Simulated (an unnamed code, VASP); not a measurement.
# Two plane-wave programs on BaTiO3

```
Ba Ti O
1.0
     3.95736    0.00000    0.00000
     0.00000    2.81801    2.82670
     0.00000   -2.81801    2.82670
Ba Ti O
1 1 3
Direct
  0.00000 0.00000 0.00000
  0.50000 0.50790 0.50790
  0.00000 0.49210 0.49210
  0.50000 0.50251 0.99371
  0.50000 0.99371 0.50251
```

Change from the starting cell: volume scaled by 0.98, PAW files.

Alike in both runs: task electric field gradients; functional PBEsol; k mesh 8 × 8 × 8; occupations fermi-dirac, width 0.05 eV; no spin polarisation.

```csv
,VASP,unnamed code
version,VASP 6.6.1,unnamed code
potentials or method,"VASP PAW PBE potentials, release 64 (Ba_sv, Ti_sv, O_h)","PAW with the unnamed code's default frozen-core files, scalar-relativistic"
plane-wave cutoff (eV),1000,420
valence electrons in the cell,40,40
```

```csv
,VASP,unnamed code,unnamed code less VASP
gap on the k mesh at the Fermi level (eV),1.79,1.85,+0.063
rms of the force components (eV/Å),0.078,0.078,+0.0004
size of Vzz on the site where it differs most (V/Å²),20.6,21.4,+0.86
```

VASP's potentials were made for PBE, not for PBEsol. Atom by atom the forces differ by 0.004 eV/Å (rms over components).

Neither program's run includes spin-orbit coupling.

Run times:

|  | VASP | unnamed code |
| --- | --- | --- |
| wall time | not given | 9.2 s |
| run on | 1 core | 2 threads |
| processor | Intel Xeon Platinum 8375C (Ice Lake) | Arm Neoverse V2 |
| launch command | `mpirun -np 1 vasp_std > vasp.out` | `dft run input.yaml --threads 2 --pin off --max-ram 8192MiB --backend cpu --events-out ev --progress --plain --runs-dir out` |

Each run was timed once on a host shared with other jobs, which can slow it. A run may also have computed things that aren't shown. The unnamed code was a development build. These times show the scale of the cost.
